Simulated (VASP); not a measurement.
Set up this calculation in VASP 6.6.1, as the native input.

```yaml
Task: single point
Functional: PBE
Potentials_or_basis: VASP PAW PBE potentials, release 64 (Sn_d, O)
Cutoff: 520 eV
k_mesh: 6 × 6 × 8
Occupations: gaussian, width 0.05 eV
Spin: no spin polarisation
Dipole_correction: no
Further_INCAR_settings: ALGO = Normal; EDIFF = 1e-06; NBANDS = 35
```

The structure of SnO2 lies in POSCAR:

```
SnO2
1.0
    5.0208131959      0.0000000000      0.0000000000
    0.0000000000      5.0208131959      0.0000000000
    0.0000000000      0.0000000000      3.1084713030
Sn O
2 4
Direct
    0.0000000000      0.0000000000      0.0000000000
    0.5000000000      0.5000000000      0.5000000000
    0.3066050863      0.3066050863      0.0000000000
    0.1933949137      0.8066050863      0.5000000000
    0.6933949137      0.6933949137      0.0000000000
    0.8066050863      0.1933949137      0.5000000000
```

This cell differs from its parent crystal: strain +0.040 along x and y, -0.040 along z.

The input as run:

INCAR

```
SYSTEM = SnO2
ALGO = Normal
EDIFF = 1E-6
ENCUT = 520
GGA = PE
ISIF = 2
ISMEAR = 0
LASPH = .True.
LCHARG = .True.
LELF = .True.
LREAL = .False.
LVHAR = .True.
LWAVE = .False.
NBANDS = 35
NELM = 100
PREC = Accurate
SIGMA = 0.05
```

KPOINTS

```
k-points
0
Gamma
  6 6 8
  0 0 0
```

Potentials or basis: VASP PAW PBE potentials, release 64 (Sn_d, O).

Run with:

```sh
$ cat potpaw_PBE.64/Sn_d/POTCAR potpaw_PBE.64/O/POTCAR > POTCAR
$ mpirun -np 1 vasp_std > vasp.out
```

Results of the run:

| Property | Result |
| --- | --- |
| Pressure | -2.2 GPa |
| Largest force | 0.072 eV/Å |
| Band gap on the k mesh | 0.63 eV |

Caveat: the cell differs from its parent crystal (strain +0.040 along x and y, -0.040 along z); the stress differs along the axes, from -7 to 7 GPa; semilocal functionals underestimate gaps, and a narrow one can read as zero; spin-orbit coupling is left out, which moves the levels of the heavy elements.

Run time: 100 s on 1 thread of Intel Xeon 8481C, with other jobs on the host, peak memory 0.25 GiB.
